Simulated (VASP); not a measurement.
# Bi (Im-3m) in VASP: settings compared

Bi is run at these levels: PBE, PBE+D3(BJ); tasks: single point, relaxation of cell and atoms.

Program: VASP 6.6.1. These are calculated values, not measurements. Logs are shortened: lines on timing, memory, paths and dates and some standing lists are left out, and cuts for length are marked.

### 1 The cell of the first run

The structure is cubic, space group Im-3m (No. 229). The conventional cell has a = 4.038 Å, b = 4.038 Å, c = 4.038 Å, α = 90.00°, β = 90.00°, γ = 90.00°. Bi (site symmetry m-3m) has 14 Bi at 3.50 to 4.04 Å within 4.6 Å.

This isn't the form of Bi at room conditions, which is rhombohedral.

### 2 Single point, PBE (32.93 Å³/atom)

Contents of INCAR:

```
  PREC = Accurate
  ENCUT = 520
  EDIFF = 1E-6
  ISMEAR = -1
  SIGMA = 0.08
  LREAL = F
  LASPH = T
  NELM = 60
  ALGO = Normal
  ISIF = 2
  LWAVE = F
  LCHARG = T
  GGA = PE
  LELF = T
  LVHAR = T
  NBANDS = 14
```

Contents of KPOINTS:

```
regular mesh
0
Gamma
  13 13 13
```

Contents of POSCAR:

```
Bi
1.0
   -2.0191776696      2.0191776696      2.0191776696
    2.0191776696     -2.0191776696      2.0191776696
    2.0191776696      2.0191776696     -2.0191776696
Bi
1
Direct
    0.0000000000      0.0000000000      0.0000000000
```

Potentials or basis: VASP PAW PBE potentials, release 64 (Bi_d).

Launch:

```bash
cat potpaw_PBE.64/Bi_d/POTCAR > POTCAR
mpirun -np 1 vasp_std > vasp.out
```

OUTCAR:

```text
PREC = Accurate
   ENCUT = 520
   EDIFF = 1E-6
   ISMEAR = -1
   LREAL = F
   LASPH = T
   NELM = 60
   ISIF = 2
   GGA = PE

 ion  position               nearest neighbor table
   1  0.000  0.000  0.000-

  LATTYP: Found a body centered cubic cell.
 ALAT       =     4.0383553392

  Lattice vectors:

 A1 = (  -2.0191776696,   2.0191776696,   2.0191776696)
 A2 = (   2.0191776696,  -2.0191776696,   2.0191776696)
 A3 = (   2.0191776696,   2.0191776696,  -2.0191776696)

Analysis of symmetry for initial positions (statically):
=====================================================================
 Subroutine PRICEL returns:
 Original cell was already a primitive cell.

 Routine SETGRP: Setting up the symmetry group for a
 body centered cubic supercell.

 Subroutine GETGRP returns: Found 48 space group operations
 (whereof 48 operations were pure point group operations)
 out of a pool of 48 trial point group operations.

The static configuration has the point symmetry O_h .

Analysis of symmetry for dynamics (positions and initial velocities):
=====================================================================
 Subroutine PRICEL returns:
 Original cell was already a primitive cell.

 Routine SETGRP: Setting up the symmetry group for a
 body centered cubic supercell.

 Subroutine GETGRP returns: Found 48 space group operations
 (whereof 48 operations were pure point group operations)
 out of a pool of 48 trial point group operations.

The dynamic configuration has the point symmetry O_h .

 Subroutine INISYM returns: Found 48 space group operations
 (whereof 48 operations are pure point group operations),
 and found     1 'primitive' translations

----------------------------------------------------------------------------------------

                                     Primitive cell

  volume of cell :      32.9294

  direct lattice vectors                    reciprocal lattice vectors
    -2.019177670  2.019177670  2.019177670     0.000000000  0.247625559  0.247625559
     2.019177670 -2.019177670  2.019177670     0.247625559  0.000000000  0.247625559
     2.019177670  2.019177670 -2.019177670     0.247625559  0.247625559  0.000000000

  length of vectors
     3.497318313  3.497318313  3.497318313     0.350195425  0.350195425  0.350195425

  position of ions in fractional coordinates (direct lattice)
     0.000000000  0.000000000  0.000000000

  ion indices of the primitive-cell ions
   primitive index   ion index
                 1           1

----------------------------------------------------------------------------------------

 KPOINTS: regular mesh

Automatic generation of k-mesh.
 Grid dimensions read from file:
 generate k-points for:   13   13   13

 Generating k-lattice:

  Cartesian coordinates                     Fractional coordinates (reciprocal lattice)
     0.000000000  0.019048120  0.019048120     0.076923077  0.000000000  0.000000000
     0.019048120  0.000000000  0.019048120     0.000000000  0.076923077  0.000000000
     0.019048120  0.019048120  0.000000000     0.000000000  0.000000000  0.076923077

  Length of vectors
     0.026938110  0.026938110  0.026938110

  Shift w.r.t. Gamma in fractional coordinates (k-lattice)
     0.000000000  0.000000000  0.000000000

 Subroutine IBZKPT returns following result:
 ===========================================

 Found     84 irreducible k-points:

 Following reciprocal coordinates:
            Coordinates               Weight
  0.000000  0.000000  0.000000      1.000000
  0.076923  0.000000  0.000000     12.000000
  0.153846  0.000000  0.000000     12.000000
  0.230769  0.000000  0.000000     12.000000
  0.307692  0.000000  0.000000     12.000000
  0.384615  0.000000  0.000000     12.000000
[... 16 lines left out ...]
  0.153846  0.076923  0.076923     24.000000
  0.230769  0.076923  0.076923     24.000000
 [... further k-points ...]
   k-points           NKPTS =     84   k-points in BZ     NKDIM =     84   number of bands    NBANDS=     14
   number of dos      NEDOS =    301   number of ions     NIONS =      1
   total plane-waves  NPLWV =  21952
   dimension x,y,z NGX =    28 NGY =   28 NGZ =   28
   dimension x,y,z NGXF=    56 NGYF=   56 NGZF=   56
   ions per type =               1
   NGX,Y,Z   is equivalent  to a cutoff of  13.31, 13.31, 13.31 a.u.
   NGXF,Y,Z  is equivalent  to a cutoff of  26.62, 26.62, 26.62 a.u.
 SYSTEM =  unknown system
   PREC   = accura    normal or accurate (medium, high low for compatibility)
   ISTART =      0    job   : 0-new  1-cont  2-samecut
   ICHARG =      2    charge: 1-file 2-atom 10-const
   ISPIN  =      1    spin polarized calculation?
   LNONCOLLINEAR =      F non collinear calculations
   LSORBIT =      F    spin-orbit coupling
   LASPH  =      T    aspherical Exc in radial PAW
   ENCUT  =  520.0 eV  38.22 Ry    6.18 a.u.   6.50  6.50  6.50*2*pi/ulx,y,z
   NELM   =     60;   NELMIN=  2; NELMDL= -5     # of ELM steps
[... 64 lines left out ...]
      8      11.9540      0.00000
      9      11.9540      0.00000
     10      15.6584      0.00000
     11      17.6857      0.00000
     12      17.6857      0.00000
     13      17.6857      0.00000
     14      18.5625      0.00000

 k-point     2 :       0.0769    0.0000    0.0000
  band No.  band energies     occupation
      1     -15.7703      2.00000
      2     -15.7651      2.00000
      3     -15.7586      2.00000
      4     -15.6645      2.00000
      5     -15.6627      2.00000
      6      -5.8145      2.00000
      7      10.8875      0.00000
      8      11.6550      0.00000
      9      11.8713      0.00000
     10      16.2024      0.00000
     11      16.9435      0.00000
     12      17.0374      0.00000
     13      17.4982      0.00000
     14      19.0050      0.00000

 k-point     3 :       0.1538    0.0000    0.0000
  band No.  band energies     occupation
      1     -15.7754      2.00000
      2     -15.7565      2.00000
      3     -15.7312      2.00000
      4     -15.6699      2.00000
      5     -15.6638      2.00000
      6      -5.5176      2.00000
      7       8.9354      0.00000
      8      10.9596      0.00000
      9      11.6366      0.00000
     10      15.2439      0.00000
     11      16.2552      0.00000
     12      17.3510      0.00000
     13      17.9904      0.00000
     14      20.0530      0.00000

 k-point     4 :       0.2308    0.0000    0.0000
  band No.  band energies     occupation
      1     -15.7825      2.00000
      2     -15.7470      2.00000
      3     -15.6923      2.00000
      4     -15.6753      2.00000
      5     -15.6653      2.00000
      6      -5.0386      2.00000
      7       6.9135      1.95136
      8      10.1759      0.00000
      9      11.3038      0.00000
     10      14.3297      0.00000
     11      15.6196      0.00000
     12      17.5278      0.00000
     13      18.7805      0.00000
     14      21.5984      0.00000

 k-point     5 :       0.3077    0.0000    0.0000
  band No.  band energies     occupation
      1     -15.7901      2.00000
      2     -15.7424      2.00000
      3     -15.6762      2.00000
      4     -15.6669      2.00000
      5     -15.6505      2.00000
      6      -4.4160      2.00000
      7       5.0579      2.00000
      8       9.4885      0.00000
      9      10.9606      0.00000
     10      13.6675      0.00000
     11      15.1451      0.00000
[... 276 lines left out ...]
 k-point    22 :       0.0769    0.0769    0.0769
  band No.  band energies     occupation
      1     -15.7686      2.00000
      2     -15.7686      2.00000
      3     -15.7094      2.00000
      4     -15.6679      2.00000
      5     -15.6679      2.00000
      6      -5.3240      2.00000
      7       8.1042      0.00003
      8      10.7414      0.00000
      9      10.7414      0.00000
     10      16.1903      0.00000
     11      16.1903      0.00000
     12      17.3373      0.00000
     13      18.3129      0.00000
     14      19.4743      0.00000

 k-point    23 :       0.1538    0.0769    0.0769
  band No.  band energies     occupation
      1     -15.7755      2.00000
      2     -15.7586      2.00000
      3     -15.6773      2.00000
      4     -15.6723      2.00000
      5     -15.6677      2.00000
      6      -4.8559      2.00000
      7       6.5516      1.99946
      8       9.5304      0.00000
      9      10.2356      0.00000
     10      15.8404      0.00000
     11      16.3512      0.00000
     12      18.3401      0.00000
     13      18.3446      0.00000
     14      20.0159      0.00000

 k-point    24 :       0.2308    0.0769    0.0769
  band No.  band energies     occupation
      1     -15.7824      2.00000
      2     -15.7471      2.00000
      3     -15.6754      2.00000
      4     -15.6680      2.00000
      5     -15.6457      2.00000
      6      -4.2534      2.00000
      7       5.0086      2.00000
      8       8.5357      0.00000
      9       9.7820      0.00000
     10      15.3306      0.00000
     11      16.4022      0.00000
     12      18.4993      0.00000
     13      19.3966      0.00000
     14      21.3468      0.00000

 [... further k-points ...]

------------------------ aborting loop because EDIFF is reached ----------------------------------------

  FORCE on cell =-STRESS in cart. coord.  units (eV):
  Direction    XX          YY          ZZ          XY          YZ          ZX
  --------------------------------------------------------------------------------------
  -------------------------------------------------------------------------------------
  Total       -0.3979623     -0.3979623     -0.3979623     -0.0000000     -0.0000000      0.0000000
  in kB      -19.3628322    -19.3628322    -19.3628322     -0.0000000     -0.0000000      0.0000000
  external PRESSURE =     -19.3628322 kB  Pullay stress =       0.0000000 kB

 VOLUME and BASIS-vectors are now :
 -----------------------------------------------------------------------------
  energy-cutoff  :      520.00
  volume of cell :       32.93
      direct lattice vectors                 reciprocal lattice vectors
    -2.019177670  2.019177670  2.019177670     0.000000000  0.247625559  0.247625559
     2.019177670 -2.019177670  2.019177670     0.247625559  0.000000000  0.247625559
     2.019177670  2.019177670 -2.019177670     0.247625559  0.247625559  0.000000000

 POSITION                                       TOTAL-FORCE (eV/Angst)
 -----------------------------------------------------------------------------------
      0.00000      0.00000      0.00000         0.000000      0.000000     -0.000000
 -----------------------------------------------------------------------------------
    total drift:                               -0.000000     -0.000000     -0.000000

  FREE ENERGIE OF THE ION-ELECTRON SYSTEM (eV)
  ---------------------------------------------------
  free  energy   TOTEN  =        -3.7585284479 eV

  energy  without entropy=       -3.7454633726  energy(sigma->0) =       -3.75199591
```

It took 13 s on 1 thread of Intel Xeon 6975P-C (Granite Rapids), shared host; peak memory 0.17 GiB.

Results:

* Free energy: -3.7585 eV
* Pressure: -1.9 GPa
* Band gap on the k mesh: zero (an odd number of electrons rules out a gap without spin polarisation)

Levels at points of the mesh, in eV from the Fermi level:
```csv
k point,band 4,band 5,band 6,band 7,band 8,band 9,band 10,band 11
"(0.00, 0.00, 0.00)",-22.87,-22.87,-13.12,4.75,4.75,4.75,8.45,10.48
```

Caveat: spin-orbit coupling is left out, which moves the levels of the heavy elements.

### 3 Relaxation of cell and atoms, PBE

This run uses another cell than the first one, of 23.61 Å³/atom.

Contents of INCAR:

```
SYSTEM = Bi
  ALGO = Normal
  EDIFF = 1E-6
  EDIFFG = -0.005
  ENCUT = 600
  GGA = PE
  IBRION = 2
  ISIF = 3
  ISMEAR = -1
  LASPH = .True.
  LCHARG = .False.
  LREAL = .False.
  LWAVE = .False.
  NELM = 100
  NSW = 100
  PREC = Accurate
  SIGMA = 0.08
```

Contents of KPOINTS:

```
k-points
0
Gamma
  13 13 13
  0 0 0
```

Contents of POSCAR:

```
Bi
1.0
   -1.8071954762      1.8071954762      1.8071954762
    1.8071954762     -1.8071954762      1.8071954762
    1.8071954762      1.8071954762     -1.8071954762
Bi
1
Direct
    0.0000000000      0.0000000000      0.0000000000
```

Potentials or basis: VASP PAW PBE potentials, release 64 (Bi_d).

Launch:

```bash
cat potpaw_PBE.64/Bi_d/POTCAR > POTCAR
mpirun -np 1 vasp_std > vasp.out
```

Wall time 99 s (1 thread of Intel Xeon 6975P-C (Granite Rapids), shared host); peak memory 0.18 GiB.

The run converged. Its results:

- Free energy: -3.7624 eV
- Relaxed volume: 31.65 Å³/atom
- Relaxed cell: a = 3.451 Å, b = 3.451 Å, c = 3.451 Å, α = 109.47°, β = 109.47°, γ = 109.47°
- Space group after relaxing (to 0.1 Å): Im-3m (No. 229)
- Energy gained by relaxing: 570.3 meV/atom
- Ionic steps: 23
- Pressure after relaxing: 0.0 GPa
- Band gap on the k mesh: zero (an odd number of electrons rules out a gap without spin polarisation)

The path:
```csv
step,energy change (eV),largest force (eV/Å),pressure (GPa),volume (Å³)
1,0.0000,0.0000,29.88,23.61
2,-0.2412,0.0000,-7.70,42.08
3,-0.5701,0.0000,-0.38,31.88
4,-0.5703,0.0000,-0.06,31.70
5,-0.5702,0.0000,0.24,31.52
6,-0.5702,0.0000,0.27,31.52
7,-0.5702,0.0000,0.24,31.53
8,-0.5702,0.0000,0.22,31.53
9,-0.5702,0.0000,0.22,31.53
10,-0.5702,0.0000,0.22,31.53
11,-0.5702,0.0000,0.23,31.53
12,-0.5702,0.0000,0.24,31.53
13,-0.5702,0.0000,0.25,31.53
14,-0.5702,0.0000,0.22,31.54
15,-0.5702,0.0000,0.22,31.54
16,-0.5703,0.0000,0.21,31.56
17,-0.5703,0.0000,0.20,31.58
18,-0.5703,0.0000,0.17,31.64
19,-0.5703,0.0000,-0.18,31.75
20,-0.5703,0.0000,-0.05,31.69
21,-0.5703,0.0000,-0.07,31.68
22,-0.5703,0.0000,-0.06,31.66
23,-0.5703,0.0000,-0.01,31.65
```

Final structure:
```
CELL_PARAMETERS angstrom
-1.99270 1.99270 1.99270
1.99270 -1.99270 1.99270
1.99270 1.99270 -1.99270
ATOMIC_POSITIONS crystal
Bi 0.00000 0.00000 0.00000
```

Levels at points of the mesh, in eV from the Fermi level:
```tsv
k point	band 3	band 4	band 5	band 6	band 7	band 8	band 9	band 10	band 11
(0.00, 0.00, 0.00)	-22.99	-22.87	-22.87	-13.37	5.03	5.03	5.03	8.94	10.50
```

Caveat: the volume moved by over 15 % at a fixed basis, so the end points are rough; spin-orbit coupling is left out, which moves the levels of the heavy elements.

### 4 Relaxation of cell and atoms, PBE+D3(BJ)

This run uses another cell than the first one, of 23.61 Å³/atom.

Contents of INCAR:

```
SYSTEM = Bi
PREC = Accurate
ENCUT = 600
EDIFF = 1E-6
ISMEAR = -1
SIGMA = 0.08
LREAL = .FALSE.
LASPH = .TRUE.
NELM = 60
ALGO = Normal
ISIF = 3
LWAVE = .FALSE.
LCHARG = .FALSE.
GGA = PE
IVDW = 12
IBRION = 2
NSW = 100
EDIFFG = -0.005
```

Contents of KPOINTS:

```
Automatic mesh
0
G
  13 13 13
  0 0 0
```

POSCAR is that of step 3.

Launch:

```bash
cat potpaw_PBE.64/Bi_d/POTCAR > POTCAR
mpirun -np 1 vasp_std > vasp.out
```

Wall time 98 s (1 thread of Intel Xeon 6975P-C (Granite Rapids), shared host); peak memory 0.19 GiB.

It converged, with:

| Item | Value |
| --- | --- |
| Free energy | -4.2722 eV |
| Relaxed volume | 30.20 Å³/atom |
| Relaxed cell | a = 3.398 Å, b = 3.398 Å, c = 3.398 Å, α = 109.47°, β = 109.47°, γ = 109.47° |
| Space group after relaxing (to 0.1 Å) | Im-3m (No. 229) |
| Energy gained by relaxing | 410.4 meV/atom |
| Ionic steps | 23 |
| Pressure after relaxing | 0.0 GPa |
| Band gap on the k mesh | zero (an odd number of electrons rules out a gap without spin polarisation) |
| Dispersion energy per atom | -0.522 eV |

The path:
| step | energy change (eV) | largest force (eV/Å) | pressure (GPa) | volume (Å³) |
| --- | --- | --- | --- | --- |
| 1 | 0.0000 | 0.0000 | 25.19 | 23.61 |
| 2 | -0.1338 | 0.0000 | -8.25 | 38.70 |
| 3 | -0.4102 | 0.0000 | -0.32 | 30.39 |
| 4 | -0.4103 | 0.0000 | -0.06 | 30.24 |
| 5 | -0.4103 | 0.0000 | 0.21 | 30.10 |
| 6 | -0.4103 | 0.0000 | 0.24 | 30.10 |
| 7 | -0.4103 | 0.0000 | 0.21 | 30.10 |
| 8 | -0.4103 | 0.0000 | 0.20 | 30.10 |
| 9 | -0.4103 | 0.0000 | 0.20 | 30.10 |
| 10 | -0.4103 | 0.0000 | 0.20 | 30.10 |
| 11 | -0.4103 | 0.0000 | 0.20 | 30.10 |
| 12 | -0.4103 | 0.0000 | 0.21 | 30.11 |
| 13 | -0.4103 | 0.0000 | 0.22 | 30.11 |
| 14 | -0.4103 | 0.0000 | 0.19 | 30.11 |
| 15 | -0.4103 | 0.0000 | 0.19 | 30.12 |
| 16 | -0.4103 | 0.0000 | 0.18 | 30.13 |
| 17 | -0.4103 | 0.0000 | 0.17 | 30.15 |
| 18 | -0.4104 | 0.0000 | 0.14 | 30.19 |
| 19 | -0.4103 | 0.0000 | -0.17 | 30.28 |
| 20 | -0.4104 | 0.0000 | -0.05 | 30.23 |
| 21 | -0.4104 | 0.0000 | -0.07 | 30.22 |
| 22 | -0.4104 | 0.0000 | -0.05 | 30.21 |
| 23 | -0.4104 | 0.0000 | -0.02 | 30.20 |

Final structure:
```
Bi
1.0
    -1.96182    1.96182    1.96182
     1.96182   -1.96182    1.96182
     1.96182    1.96182   -1.96182
Bi
1
Cartesian
  0.0000 0.0000 0.0000
```

Levels at points of the mesh, in eV from the Fermi level:
| k point | band 3 | band 4 | band 5 | band 6 | band 7 | band 8 | band 9 | band 10 | band 11 |
| --- | --- | --- | --- | --- | --- | --- | --- | --- | --- |
| (0.00, 0.00, 0.00) | -23.02 | -22.88 | -22.88 | -13.69 | 5.38 | 5.38 | 5.38 | 9.56 | 10.52 |

Caveat: the volume moved by over 15 % at a fixed basis, so the end points are rough; spin-orbit coupling is left out, which moves the levels of the heavy elements.

### 5 Summary

```csv
task,level,cell,cutoff (eV),gap on the mesh (eV),pressure (GPa),relaxed volume (Å³/atom)
single point,PBE,"a = 3.497 Å, angles 109.5°, 1 atom",520,none,-1.9,-
relaxation of cell and atoms,PBE,"relaxed from a = 3.130 Å, angles 109.5°, 1 atom",600,none,0.0,31.65
relaxation of cell and atoms,PBE+D3(BJ),"relaxed from a = 3.130 Å, angles 109.5°, 1 atom",600,none,0.0,30.20
```

Alike in all rows: potentials or basis VASP PAW PBE potentials, release 64 (Bi_d); no spin polarisation; k mesh 13 × 13 × 13; smearing fermi-dirac 0.08 eV.

Caveats: spin-orbit coupling is left out, which moves the levels of the heavy elements; the volume moved by over 15 % at a fixed basis, so the end points are rough (at least some runs).

Total energies depend on the potentials used, so only differences within one code and one set of settings carry meaning.
